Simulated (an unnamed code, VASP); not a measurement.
Ca in VASP and in the unnamed code

POSCAR

```
Ca
1.0
    6.1607526228      0.0000000000      0.0000000000
   -3.0803763114      5.3353682778      0.0000000000
    0.0000000000      0.0000000000      3.6612365914
Ca
3
Direct
    0.0000000000      0.0000000000      0.0000000000
    0.3333333333      0.6666666667      0.5000000000
    0.6666666667      0.3333333333      0.5000000000
```

INCAR.step1

```
SYSTEM = Ca
PREC = Accurate
ENCUT = 550
ISMEAR = -1
SIGMA = 0.1
LREAL = .False.
LASPH = .True.
NELM = 120
NBANDS = 22
GGA = PE
ALGO = Normal
EDIFF = 1E-5
LWAVE = .True.
LCHARG = .False.
GGA_COMPAT = .False.
```

Contents of INCAR.step2:

```
SYSTEM = Ca
PREC = Accurate
ENCUT = 550
EDIFF = 1E-6
ISMEAR = -1
SIGMA = 0.1
LREAL = .False.
LASPH = .True.
NELM = 120
ALGO = Normal
ISIF = 2
LWAVE = .False.
LCHARG = .True.
METAGGA = R2SCAN
LMIXTAU = .True.
LELF = .True.
LVHAR = .True.
NBANDS = 22
ISTART = 1
GGA_COMPAT = .False.
```

File KPOINTS:

```
regular mesh
0
Gamma
  7 7 10
  0 0 0
```

Input for the unnamed code:

```yaml
crystal:
  lattice:
    - [6.1607526228, 0.0, 0.0]
    - [-3.0803763114, 5.3353682778, 0.0]
    - [0.0, 0.0, 3.6612365914]
  atoms:
    - { symbol: Ca, position: [0.0, 0.0, 0.0] }
    - { symbol: Ca, position: [0.3333333333, 0.6666666667, 0.5] }
    - { symbol: Ca, position: [0.6666666667, 0.3333333333, 0.5] }
hamiltonian:
  xc: r2scan
  pseudopotentials:
    kind: paw
    paw:
      Ca: "pseudopotentials/Ca.paw"
basis:
  ecutwfc: 500
  fft_grid_basis: typed
kpoints:
  mp_grid: { grid: [7, 7, 10], shift: [0, 0, 0] }
magnetization:
  spin_polarized: false
scf:
  occupations: { method: fermi_dirac, width: 0.1 }
  lower_state_search: "off"
output:
  stress: true
```

Alike in both runs: task single point; functional r2SCAN; k mesh 7 × 7 × 10; occupations fermi-dirac, width 0.1 eV; no spin polarisation.

```csv
,VASP,unnamed code
version,VASP 6.6.1,unnamed code
potentials or method,"VASP PAW PBE potentials, release 64 (Ca_sv)","plane waves (500 eV) with PAW, scalar-relativistic"
plane-wave cutoff (eV),550,500
valence electrons in the cell,30,30
```

|  | VASP | unnamed code | unnamed code less VASP |
| --- | --- | --- | --- |
| pressure (GPa) | 1.7 | 1.7 | -0.08 |
| traceless stress, the component that is largest in VASP (GPa) | -0.07 | -0.07 | +0.003 |

VASP's potentials were made for PBE, not for r2SCAN. With one functional, cell and mesh, what is left measures potentials, basis and numerics.

Cost of the runs:

- unnamed code: 20 s of wall time on 1 thread of an Intel Xeon Platinum 8259CL (Skylake/Cascade Lake), started by `dft run input.yaml --threads 1 --pin off --max-ram 3584MiB --backend cpu --events-out ev --progress --plain --runs-dir out`.

Each time is that of a single run on a host shared with other jobs, which can slow it. A time includes anything else that the run computed. The unnamed code was a development build. These times show the scale of the cost.
